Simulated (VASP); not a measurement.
# C (P6_3/mmc) in VASP: notebook

Runs on C. Level: LDA. Tasks: single point.

All numbers are computed with VASP 6.6.1; they aren't measurements. Logs are shortened: lines on timing, memory, paths and dates and some standing lists are left out, and cuts for length are marked.

**1. The cell of the first run**

The structure is hexagonal, space group P6_3/mmc (No. 194). Conventional cell: a = 2.445 Å, b = 2.445 Å, c = 6.642 Å, α = 90.00°, β = 90.00°, γ = 120.00°. C (site symmetry -6m2) has 3 C at 1.41 Å within 1.9 Å. Within 1.9 Å of C (site symmetry -6m2) lie 3 C at 1.41 Å.

**2. Single point, LDA**

Contents of INCAR:

```
PREC     = Accurate       # precision mode
ENCUT    = 600            # plane-wave cutoff, eV
EDIFF    = 1E-6           # SCF threshold, eV
ISMEAR   = -1             # smearing method
SIGMA    = 0.05           # smearing width, eV
LREAL    = False          # projectors in reciprocal space
LASPH    = True           # aspherical terms in the spheres
NELM     = 120            # most SCF steps
ALGO     = Normal         # electronic algorithm
ISIF     = 2              # what is computed and relaxed
LWAVE    = False          # write WAVECAR
LCHARG   = False          # write CHGCAR
NBANDS   = 16             # bands
GGA_COMPAT= False
```

Contents of KPOINTS:

```
Automatic mesh
0
Gamma
  15 15 5
```

Contents of POSCAR:

```
C
1.0
    2.4449557973      0.0000000000      0.0000000000
   -1.2224778987      2.1173938316      0.0000000000
    0.0000000000      0.0000000000      6.6424062773
C
4
Direct
    0.0000000000      0.0000000000      0.2500000000
    0.0000000000      0.0000000000      0.7500000000
    0.3333333333      0.6666666667      0.2500000000
    0.6666666667      0.3333333333      0.7500000000
```

Potentials or basis: VASP PAW LDA potentials, release 64 (C).

Run with:

```
$ cat potpaw_LDA.64/C/POTCAR > POTCAR
$ mpirun -np 1 vasp_std > vasp.out
```

OUTCAR:

```text
PREC = Accurate
   ENCUT = 600
   EDIFF = 1E-6
   ISMEAR = -1
   LREAL = False
   LASPH = True
   NELM = 120
   ISIF = 2

 ion  position               nearest neighbor table
   1  0.000  0.000  0.250-   3 1.41   3 1.41   3 1.41
   2  0.000  0.000  0.750-   4 1.41   4 1.41   4 1.41
   3  0.333  0.667  0.250-   1 1.41   1 1.41   1 1.41
   4  0.667  0.333  0.750-   2 1.41   2 1.41   2 1.41

  LATTYP: Found a hexagonal cell.
 ALAT       =     2.4449557973
 C/A-ratio  =     2.7167796999

  Lattice vectors:

 A1 = (   2.4449557973,   0.0000000000,   0.0000000000)
 A2 = (  -1.2224778987,   2.1173938316,   0.0000000000)
 A3 = (   0.0000000000,   0.0000000000,   6.6424062773)

Analysis of symmetry for initial positions (statically):
=====================================================================
 Subroutine PRICEL returns:
 Original cell was already a primitive cell.

 Routine SETGRP: Setting up the symmetry group for a
 hexagonal supercell.

 Subroutine GETGRP returns: Found 24 space group operations
 (whereof 12 operations were pure point group operations)
 out of a pool of 24 trial point group operations.

The static configuration has the point symmetry D_3d.
 The point group associated with its full space group is D_6h.

Analysis of symmetry for dynamics (positions and initial velocities):
=====================================================================
 Subroutine PRICEL returns:
 Original cell was already a primitive cell.

 Routine SETGRP: Setting up the symmetry group for a
 hexagonal supercell.

 Subroutine GETGRP returns: Found 24 space group operations
 (whereof 12 operations were pure point group operations)
 out of a pool of 24 trial point group operations.

The dynamic configuration has the point symmetry D_3d.
 The point group associated with its full space group is D_6h.

 Subroutine INISYM returns: Found 24 space group operations
 (whereof 12 operations are pure point group operations),
 and found     1 'primitive' translations

----------------------------------------------------------------------------------------

                                     Primitive cell

  volume of cell :      34.3873

  direct lattice vectors                    reciprocal lattice vectors
     2.444955797  0.000000000  0.000000000     0.409005349  0.236139349  0.000000000
    -1.222477899  2.117393832  0.000000000     0.000000000  0.472278697  0.000000000
     0.000000000  0.000000000  6.642406277     0.000000000  0.000000000  0.150547852

[... 90 lines left out ...]
   NSW    =      0    number of steps for IOM
   IBRION =     -1    ionic relax: 0-MD 1-quasi-New 2-CG
   NFREE  =      0    steps in history (QN), initial steepest desc. (CG)
   ISIF   =      2    stress and relaxation
   ISYM   =      2    0-nonsym 1-usesym 2-fastsym
   POTIM  = 0.5000    time-step for ionic-motion
   TEBEG  =    0.0;   TEEND  =   0.0 temperature during run
   PSTRESS=    0.0 pullay stress
   NELECT =      16.0000    total number of electrons
   NUPDOWN=      -1.0000    fix difference up-down
   EMIN   =  10.00;   EMAX   =-10.00  energy-range for DOS
   EFERMI =   0.00;   METHOD = LEGACY
   ISMEAR =    -1;   SIGMA  =   0.05  broadening in eV -4-tet -1-fermi 0-gaus
   EFERMI_NEDOS =   21; number of points for ismear=-14 and -15
   IALGO  =     38    algorithm
   IMIX   =      4    mixing-type and parameters
     AMIX     =   0.40;   BMIX     =  1.00
     AMIX_MAG =   1.60;   BMIX_MAG =  1.00
  volume/ion in A,a.u.               =       8.60        58.01
  Fermi-wavevector in a.u.,A,eV,Ry     =   1.268573  2.397255 21.895549  1.609277
  Thomas-Fermi vector in A             =   2.401661
   LORBIT       =      0    0 simple, 1 ext, 2 COOP (PROOUT), +10 PAW based schemes
   GGA     = CA    functional components
   LHFCALC =     F    Hartree Fock is set to
   AEXX    =    0.0000 exact exchange contribution
   IVDW    =     0    specifies the selected vdW correction
   LEPSILON=     F    determine dielectric tensor
   LRPA    =     F    only Hartree local field effects (RPA)
 non-spin polarized calculation
  energy-cutoff  :      600.00
  volume of cell :       34.39
 maximum number of plane-waves:      1167
 NGX is ok and might be reduce to    20

 number of electron      16.0000001 magnetization

 Free energy of the ion-electron system (eV)
  ---------------------------------------------------
  ext. energy  EPLUGINS =         0.00000000
  ---------------------------------------------------
  free energy    TOTEN  =       -40.45876413 eV

  energy without entropy =      -40.45750659  energy(sigma->0) =      -40.45813536

 E-fermi :   4.7779     XC(G=0): -10.8695

 val. band max:        4.7715222136   @ k =   0.3333   0.3333   0.2000
 cond. band min:       4.7945290541   @ k =   0.3333   0.3333   0.4000
 fundamental gap:      0.0230068405
 Fermi energy:         4.7779306128

 k-point     1 :       0.0000    0.0000    0.0000
  band No.  band energies     occupation
      1     -14.8470      2.00000
      2     -14.5043      2.00000
      3      -4.0015      2.00000
      4      -1.8534      2.00000
      5       1.7951      2.00000
      6       1.7951      2.00000
[... 433 lines left out ...]
      3      -7.9119      2.00000
      4      -7.8329      2.00000
      5      -4.1433      2.00000
      6      -4.0251      2.00000
[... 8 lines left out ...]
     15      16.6878      0.00000
     16      16.6940      0.00000

 [... further k-points ...]

------------------------ aborting loop because EDIFF is reached ----------------------------------------

  FORCE on cell =-STRESS in cart. coord.  units (eV):
  Direction    XX          YY          ZZ          XY          YZ          ZX
  --------------------------------------------------------------------------------------
  -------------------------------------------------------------------------------------
  Total        0.1472881      0.1472881     -0.0912163     -0.0000000      0.0000000      0.0000000
  in kB        6.8624662      6.8624662     -4.2499594     -0.0000000      0.0000000      0.0000000
  external PRESSURE =       3.1583244 kB  Pullay stress =       0.0000000 kB

 VOLUME and BASIS-vectors are now :
 -----------------------------------------------------------------------------
  energy-cutoff  :      600.00
  volume of cell :       34.39
      direct lattice vectors                 reciprocal lattice vectors
     2.444955797  0.000000000  0.000000000     0.409005349  0.236139349  0.000000000
    -1.222477899  2.117393832  0.000000000     0.000000000  0.472278697  0.000000000
     0.000000000  0.000000000  6.642406277     0.000000000  0.000000000  0.150547852

 POSITION                                       TOTAL-FORCE (eV/Angst)
 -----------------------------------------------------------------------------------
      0.00000      0.00000      1.66060        -0.000000      0.000000     -0.000000
      0.00000      0.00000      4.98180         0.000000     -0.000000      0.000000
     -0.00000      1.41160      1.66060        -0.000000      0.000000      0.000000
      1.22248      0.70580      4.98180         0.000000     -0.000000      0.000000
 -----------------------------------------------------------------------------------
    total drift:                               -0.000000      0.000000      0.000000

  FREE ENERGIE OF THE ION-ELECTRON SYSTEM (eV)
  ---------------------------------------------------
  free  energy   TOTEN  =       -40.4587641313 eV

  energy  without entropy=      -40.4575065898  energy(sigma->0) =      -40.45813536
```

OSZICAR:

```text
N       E                     dE             d eps       ncg     rms          rms(c)
DAV:   1     0.343741118474E+02    0.34374E+02   -0.86486E+03  2592   0.104E+03
DAV:   2    -0.403658066341E+02   -0.74740E+02   -0.68265E+02  3680   0.201E+02
DAV:   3    -0.433211018925E+02   -0.29553E+01   -0.29363E+01  3400   0.369E+01
DAV:   4    -0.433469468066E+02   -0.25845E-01   -0.25835E-01  3296   0.420E+00
DAV:   5    -0.433473366412E+02   -0.38983E-03   -0.38982E-03  3280   0.489E-01    0.941E+00
DAV:   6    -0.411343829953E+02    0.22130E+01   -0.15144E+00  3096   0.784E+00    0.533E+00
DAV:   7    -0.404577077388E+02    0.67668E+00   -0.17144E+00  3192   0.851E+00    0.147E+00
DAV:   8    -0.404617885526E+02   -0.40808E-02   -0.10235E-01  3000   0.192E+00    0.416E-01
DAV:   9    -0.404588336900E+02    0.29549E-02   -0.40999E-03  3224   0.441E-01    0.121E-01
DAV:  10    -0.404587655846E+02    0.68105E-04   -0.52962E-04  3232   0.156E-01    0.490E-02
DAV:  11    -0.404587641344E+02    0.14502E-05   -0.17827E-05  3144   0.275E-02    0.277E-03
DAV:  12    -0.404587641313E+02    0.31114E-08   -0.23447E-07  2232   0.375E-03
   1 F= -.40458764E+02 E0= -.40458135E+02  d E =-.125754E-02
```

Run time: 32 s. Hardware: 1 thread of Intel Xeon 8481C, shared host; peak memory 0.16 GiB.

Results:

| Property | Result |
| --- | --- |
| Free energy | -40.4588 eV |
| Pressure | 0.3 GPa |
| Band gap on the k mesh | zero (bands 8 and 9 overlap by 0.04 eV) |

Stress tensor (GPa, compression positive):
```
 0.69  0.00  0.00
 0.00  0.69  0.00
 0.00  0.00 -0.42
```

Levels at points of the mesh, in eV from the Fermi level:
```
           k point  band 6  band 7  band 8  band 9  band 10  band 11
(0.00, 0.00, 0.00)   -2.98   -2.96   -2.96    3.90     8.45     8.45
```

**3. Single point, LDA**

Contents of INCAR:

```
  PREC = Accurate
  ENCUT = 600
  EDIFF = 1E-6
  ISMEAR = -1
  SIGMA = 0.05
  LREAL = F
  LASPH = T
  NELM = 120
  ALGO = Normal
  ISIF = 2
  LWAVE = F
  LCHARG = F
  GGA = CA
  NBANDS = 16
  GGA_COMPAT = F
```

KPOINTS is that of step 2.

POSCAR is that of step 2.

Potentials or basis: VASP PAW LDA potentials, release 64 (C).

Run with:

```
$ cat potpaw_LDA.64/C/POTCAR > POTCAR
$ mpirun -np 1 vasp_std > vasp.out
```

OUTCAR:

```text
PREC = Accurate
   ENCUT = 600
   EDIFF = 1E-6
   ISMEAR = -1
   LREAL = F
   LASPH = T
   NELM = 120
   ISIF = 2
   GGA = CA

 ion  position               nearest neighbor table
   1  0.000  0.000  0.250-   3 1.41   3 1.41   3 1.41
   2  0.000  0.000  0.750-   4 1.41   4 1.41   4 1.41
   3  0.333  0.667  0.250-   1 1.41   1 1.41   1 1.41
   4  0.667  0.333  0.750-   2 1.41   2 1.41   2 1.41

  LATTYP: Found a hexagonal cell.
 ALAT       =     2.4449557973
 C/A-ratio  =     2.7167796999

  Lattice vectors:

 A1 = (   2.4449557973,   0.0000000000,   0.0000000000)
 A2 = (  -1.2224778987,   2.1173938316,   0.0000000000)
 A3 = (   0.0000000000,   0.0000000000,   6.6424062773)

Analysis of symmetry for initial positions (statically):
=====================================================================
 Subroutine PRICEL returns:
 Original cell was already a primitive cell.

 Routine SETGRP: Setting up the symmetry group for a
 hexagonal supercell.

 Subroutine GETGRP returns: Found 24 space group operations
 (whereof 12 operations were pure point group operations)
 out of a pool of 24 trial point group operations.

[... 171 lines left out ...]
 cond. band min:       4.7945290541   @ k =   0.3333   0.3333   0.4000
 fundamental gap:      0.0230068405
 Fermi energy:         4.7779306128

 k-point     1 :       0.0000    0.0000    0.0000
  band No.  band energies     occupation
      1     -14.8470      2.00000
      2     -14.5043      2.00000
      3      -4.0015      2.00000
      4      -1.8534      2.00000
      5       1.7951      2.00000
      6       1.7951      2.00000
[... 433 lines left out ...]
      3      -7.9119      2.00000
      4      -7.8329      2.00000
      5      -4.1433      2.00000
      6      -4.0251      2.00000
[... 8 lines left out ...]
     15      16.6878      0.00000
     16      16.6940      0.00000

 [... further k-points ...]

------------------------ aborting loop because EDIFF is reached ----------------------------------------

  FORCE on cell =-STRESS in cart. coord.  units (eV):
  Direction    XX          YY          ZZ          XY          YZ          ZX
  --------------------------------------------------------------------------------------
  -------------------------------------------------------------------------------------
  Total        0.1472881      0.1472881     -0.0912163     -0.0000000      0.0000000      0.0000000
  in kB        6.8624662      6.8624662     -4.2499594     -0.0000000      0.0000000      0.0000000
  external PRESSURE =       3.1583244 kB  Pullay stress =       0.0000000 kB

 VOLUME and BASIS-vectors are now :
 -----------------------------------------------------------------------------
  energy-cutoff  :      600.00
  volume of cell :       34.39
      direct lattice vectors                 reciprocal lattice vectors
     2.444955797  0.000000000  0.000000000     0.409005349  0.236139349  0.000000000
    -1.222477899  2.117393832  0.000000000     0.000000000  0.472278697  0.000000000
     0.000000000  0.000000000  6.642406277     0.000000000  0.000000000  0.150547852

 POSITION                                       TOTAL-FORCE (eV/Angst)
 -----------------------------------------------------------------------------------
      0.00000      0.00000      1.66060        -0.000000      0.000000     -0.000000
      0.00000      0.00000      4.98180         0.000000     -0.000000      0.000000
     -0.00000      1.41160      1.66060        -0.000000      0.000000      0.000000
      1.22248      0.70580      4.98180         0.000000     -0.000000      0.000000
 -----------------------------------------------------------------------------------
    total drift:                               -0.000000      0.000000      0.000000

  FREE ENERGIE OF THE ION-ELECTRON SYSTEM (eV)
  ---------------------------------------------------
  free  energy   TOTEN  =       -40.4587641313 eV

  energy  without entropy=      -40.4575065898  energy(sigma->0) =      -40.45813536
```

stdout:

```text
POSCAR found type information on POSCAR C
 POSCAR found :  1 types and       4 ions
 scaLAPACK will be used
 LDA part: xc-table for (Slater(with rela. corr.)+CA(PZ))
 , standard interpolation
 POSCAR, INCAR and KPOINTS ok, starting setup
 FFT: planning ... GRIDC
 FFT: planning ... GRID_SOFT
 FFT: planning ... GRID
 WAVECAR not read
 entering main loop
```

Run time: 35 s. Hardware: 1 thread of Intel Xeon 8481C, shared host; peak memory 0.16 GiB.

Results:

| Item | Value |
| --- | --- |
| Free energy | -40.4588 eV |
| Pressure | 0.3 GPa |
| Band gap on the k mesh | zero (bands 8 and 9 overlap by 0.04 eV) |

**4. Single point, LDA**

Contents of INCAR:

```
SYSTEM = C
PREC = Accurate
ENCUT = 600
EDIFF = 1E-6
ISMEAR = -1
SIGMA = 0.05
LREAL = .False.
LASPH = .True.
NELM = 120
ALGO = Normal
ISIF = 2
LWAVE = .False.
LCHARG = .False.
NBANDS = 16
GGA_COMPAT = .False.
```

Contents of KPOINTS:

```
Automatic mesh
0
Gamma
  15 15 5
  0 0 0
```

POSCAR is that of step 3.

Run with:

```
$ cat potpaw_LDA.64/C/POTCAR > POTCAR
$ mpirun -np 1 vasp_std > vasp.out
```

It took 61 s on 1 thread of Intel Xeon 8481C, shared host; peak memory 0.15 GiB.

The run converged. Its results:

```yaml
Free_energy: -40.4588 eV
Pressure: 0.3 GPa
Band_gap_on_the_k_mesh: zero (bands 8 and 9 overlap by 0.04 eV)
```

Stress tensor (GPa, compression positive):
```
 0.69  0.00  0.00
 0.00  0.69  0.00
 0.00  0.00 -0.42
```

Levels at points of the mesh, in eV from the Fermi level:
```tsv
k point	band 4	band 5	band 6	band 7	band 8	band 9	band 10	band 11	band 12	band 13
(0.00, 0.00, 0.00)	-6.63	-2.98	-2.98	-2.96	-2.96	3.90	8.45	8.45	8.51	8.51
```

The gap in the log of VASP goes by the Fermi energy; the results here count the filled bands.